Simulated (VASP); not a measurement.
Here is a VASP 6.6.1 calculation.

Contents of INCAR:

```
SYSTEM = Al3InSb4
PREC = Accurate
ENCUT = 520
EDIFF = 1E-7
ISMEAR = 0
SIGMA = 0.1
LREAL = .FALSE.
LASPH = .TRUE.
NELM = 100
ALGO = Normal
ISIF = 2
LWAVE = .FALSE.
LCHARG = .TRUE.
GGA = PE
LELF = .TRUE.
LVHAR = .TRUE.
NBANDS = 31
```

KPOINTS

```
Automatic mesh
0
G
  4 4 4
  0 0 0
```

The input POSCAR:

```
Al3InSb4
1.0
    6.3230980985      0.0015683576     -0.0020171183
    0.0015936974      6.3208679722      0.0012703055
   -3.1643025886     -3.1599936250      6.3160705365
Al In Sb
3 1 4
Direct
    0.4999876794      0.5000950299      0.0000777793
    0.7501058735      0.2499364969      0.5000760238
    0.2502277640      0.7499041039      0.5000261308
   -0.0000789628     -0.0000896151      0.0000017480
    0.8684658085      0.8684501156      0.2589362801
    0.3904005620      0.3903418135      0.2587902713
    0.6094213766      0.1317065189      0.7410758311
    0.1314698987      0.6096555364      0.7410159354
```

Potentials or basis: VASP PAW PBE potentials, release 64 (Al, In_d, Sb).

The run is started by

```console
$ cat potpaw_PBE.64/Al/POTCAR potpaw_PBE.64/In_d/POTCAR potpaw_PBE.64/Sb/POTCAR > POTCAR
$ mpirun -np 1 vasp_std > vasp.out
```

Question: What does it give for the pressure?

Answer: 0.1 GPa.

Question: Predict the largest force.

Answer: 0.021 eV/Å.

Forces on the atoms (eV/Å):
```
Al   0.000  0.000 -0.001
Al   0.000  0.002 -0.001
Al  -0.002  0.002 -0.001
In   0.000  0.002  0.000
Sb   0.010  0.008 -0.014
Sb  -0.009 -0.009 -0.012
Sb   0.011 -0.011  0.014
Sb  -0.009  0.006  0.014
```

Timing: the PBE single point behind this (8 atoms in its input) needed 3.3 min of wall time on one MPI rank of Intel Xeon 6975P-C (Granite Rapids). The host was shared with other jobs.
